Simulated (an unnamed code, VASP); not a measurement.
## B: VASP beside the unnamed code

```
B
1.0
     2.90397    1.67661    4.00542
    -2.90397    1.67661    4.00542
     0.00000   -3.35322    4.00542
B
15
Direct
  0.50000 0.50000 0.50000
  0.80691 0.30105 0.80691
  0.80691 0.80691 0.30105
  0.30105 0.80691 0.80691
  0.19309 0.69895 0.19309
  0.69895 0.19309 0.19309
  0.19309 0.19309 0.69895
  0.00586 0.33064 0.00586
  0.00586 0.00586 0.33064
  0.33064 0.00586 0.00586
  0.99414 0.66936 0.99414
  0.66936 0.99414 0.99414
  0.99414 0.99414 0.66936
  0.63449 0.63449 0.63449
  0.36551 0.36551 0.36551
```

Alike in both runs: functional PBE; k mesh 6 × 6 × 6; occupations gaussian, width 0.1 eV; no spin polarisation.

The unnamed code relaxed the structure, and its values are those at the end. VASP's run is a single point on that final structure, the one shown.

|  | VASP | unnamed code |
| --- | --- | --- |
| version | VASP 6.6.1 | unnamed code |
| potentials or method | VASP PAW PBE potentials, release 64 (B) | scalar-relativistic, plane waves, PAW |
| plane-wave cutoff (eV) | 500 | 420 |
| valence electrons in the cell | 45 | 45 |

|  | VASP | unnamed code | unnamed code less VASP |
| --- | --- | --- | --- |
| gap on the k mesh at the Fermi level (eV) | none | none | - |
| pressure (GPa) | 0.0 | 0.0 | -0.04 |
| rms of the force components (eV/Å) | 0.006 | 0.002 | -0.0041 |

A gap of «none» marks a metal or a gap that the smearing closes. With one functional, cell and mesh, what is left measures potentials, basis and numerics.
